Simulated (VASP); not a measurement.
Input of a VASP 6.6.1 run:

File INCAR:

```
  ALGO = Normal
  DIPOL = 0.5 0.5 0.499
  EDIFF = 1E-6
  ENCUT = 400
  GGA = PS
  GGA_COMPAT = False
  IDIPOL = 3
  ISIF = 2
  ISMEAR = 0
  IVDW = 13
  LASPH = True
  LCHARG = False
  LDIPOL = True
  LREAL = False
  LWAVE = False
  NBANDS = 35
  NELM = 120
  NELMDL = -8
  PREC = Accurate
  SIGMA = 0.04
```

The input KPOINTS:

```
k-points
0
Gamma
  12 12 1
```

POSCAR

```
Mo2SeS3
1.0
    3.1854282799      0.0000000000      0.0000000000
   -1.5927141399      2.7586618123      0.0000000000
    0.0000000000      0.0000000000     24.5200000000
S Mo Se
3 2 1
Direct
    0.6666666667      0.3333333333      0.3142977778
    0.6666666667      0.3333333333      0.4399372517
    0.3333333333      0.6666666667      0.5556547167
    0.3333333333      0.6666666667      0.3771019986
    0.6666666667      0.3333333333      0.6179585620
    0.3333333333      0.6666666667      0.6873009167
```

Potentials or basis: VASP PAW PBE potentials, release 64 (S, Mo_sv, Se).

Launch:

```console
$ cat potpaw_PBE.64/S/POTCAR potpaw_PBE.64/Mo_sv/POTCAR potpaw_PBE.64/Se/POTCAR > POTCAR
$ mpirun -np 1 vasp_std > vasp.out
```

Task: Estimate the band gap on the k mesh.

Result: 0.89 eV (least direct gap 1.60 eV).

Task: What does it give for the dispersion energy per atom?

Result: -0.216 eV.

Task: Estimate the largest force.

Result: 0.050 eV/Å.

Forces in eV/Å, atoms in the order of the input:
```
S    0.000  0.000 -0.003
S    0.000  0.000 -0.003
S    0.000  0.000  0.000
Mo   0.000  0.000 -0.002
Mo   0.000  0.000 -0.042
Se   0.000  0.000  0.050
```

Caveat: the PAW data sets were made with another functional, which shifts forces and pressure a little.

The PBEsol+D4 single point behind this (6 atoms in its input) took 3.1 min (wall time) on one MPI rank of Intel Xeon (Emerald Rapids). The host was shared with other jobs.
